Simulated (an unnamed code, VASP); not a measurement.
## Zr2Pb3C3: VASP beside the unnamed code

```xyz
8
Lattice="4.9599 2.8636 3.1642 -4.9599 2.8636 3.1642 0.0000 -5.7272 3.1642" Properties=species:S:1:pos:R:3 pbc="T T T"
Zr    0.0000    0.0000    3.3270
Zr    0.0000    0.0000    6.1656
Pb    0.0000    2.8636    3.1642
Pb   -2.4799   -1.4318    3.1642
Pb    2.4799   -1.4318    3.1642
C     0.0000    0.0000    1.2966
C     0.0000    0.0000    8.1960
C     0.0000    0.0000    0.0000
```

Alike in both runs: functional PBE; k mesh 3 × 3 × 3; occupations gaussian, width 0.2 eV; no spin polarisation.

The unnamed code relaxed the structure, and its values are those at the end. VASP's run is a single point on that final structure, the one shown.

|  | VASP | unnamed code |
| --- | --- | --- |
| version | VASP 6.6.1 | unnamed code |
| potentials or method | VASP PAW PBE potentials, release 64 (Zr_sv, Pb_d, C) | scalar-relativistic, plane waves, PAW |
| plane-wave cutoff (eV) | 600 | 420 |
| valence electrons in the cell | 78 | 78 |

```tsv
	VASP	unnamed code	unnamed code less VASP
gap on the k mesh at the Fermi level (eV)	none	none	-
pressure (GPa)	0.3	0.4	+0.03
rms of the force components (eV/Å)	0.005	0.012	+0.0071
```

A gap of «none» marks a metal or a gap that the smearing closes. With one functional, cell and mesh, what is left measures potentials, basis and numerics.

Neither program's run includes spin-orbit coupling.

Cost of the runs:

- unnamed code: 60 s of wall time on 1 thread of an Intel Xeon Platinum 8488C (Sapphire Rapids), started by `dft run input.yaml --threads 1 --pin off --max-ram 2560MiB --backend cpu --events-out ev --progress --plain --runs-dir out`.

Each time is that of a single run on a shared host, so it is rough. The unnamed code's time covers its whole relaxation, of 12 steps. The unnamed code was a development build.
